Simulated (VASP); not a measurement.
The system is Te.

```xyz
3
Lattice="4.4540 0.0000 0.0000 -2.2270 3.8573 0.0000 0.0000 0.0000 5.9240" Properties=species:S:1:pos:R:3 pbc="T T T"
Te    1.1981    0.0000    1.9747
Te   -0.5991    1.0376    3.9493
Te    1.6279    2.8197    0.0000
```

* Program: VASP 6.6.1
* Task: relaxation of volume and atoms at fixed shape
* Functional: PBEsol
* Potentials or basis: VASP PAW PBE potentials, release 64 (Te)
* Cutoff: 500 eV
* k mesh: 5 × 5 × 4
* Occupations: fermi-dirac, width 0.05 eV
* Spin: no spin polarisation

At the start: pressure -0.8 GPa; volume 33.93 Å³/atom.

Question: Where does the relaxation end?

Answer: Over 8 steps the energy falls by 6.5 meV/atom and the volume is 32.59 Å³/atom (-3.9 %); space group P3_121 (No. 152, to 0.1 Å) before and after.

The path:
```csv
step,energy change (eV),largest force (eV/Å),pressure (GPa),volume (Å³)
1,0.0000,0.1066,-0.84,101.78
2,-0.0068,0.2123,0.34,99.17
3,-0.0069,0.1998,0.19,99.48
4,-0.0124,0.1495,0.16,98.99
5,-0.0194,0.0227,0.15,97.59
6,-0.0195,0.0141,0.16,97.48
7,-0.0192,0.0182,-0.26,98.25
8,-0.0196,0.0021,0.00,97.76
```

Final structure:
```cif
data_structure
_symmetry_space_group_name_H-M 'P 1'
_symmetry_Int_Tables_number 1
_cell_length_a 4.3947
_cell_length_b 4.3947
_cell_length_c 5.8451
_cell_angle_alpha 90.000
_cell_angle_beta 90.000
_cell_angle_gamma 120.000
_cell_volume 97.76
loop_
_atom_site_label
_atom_site_type_symbol
_atom_site_fract_x
_atom_site_fract_y
_atom_site_fract_z
_atom_site_occupancy
Te1 Te 0.28068 0.00000 0.33333 1
Te2 Te 0.00000 0.28068 0.66667 1
Te3 Te 0.71932 0.71932 0.00000 1
```

Caveat: the PAW data sets were made with another functional, which shifts forces and pressure a little.

The PBEsol cell relaxation behind this (3 atoms in its input) took 3.4 min on one MPI rank of Intel Xeon 8481C. Launch command: `mpirun -np 1 vasp_std > vasp.out`. The host was shared with other jobs.
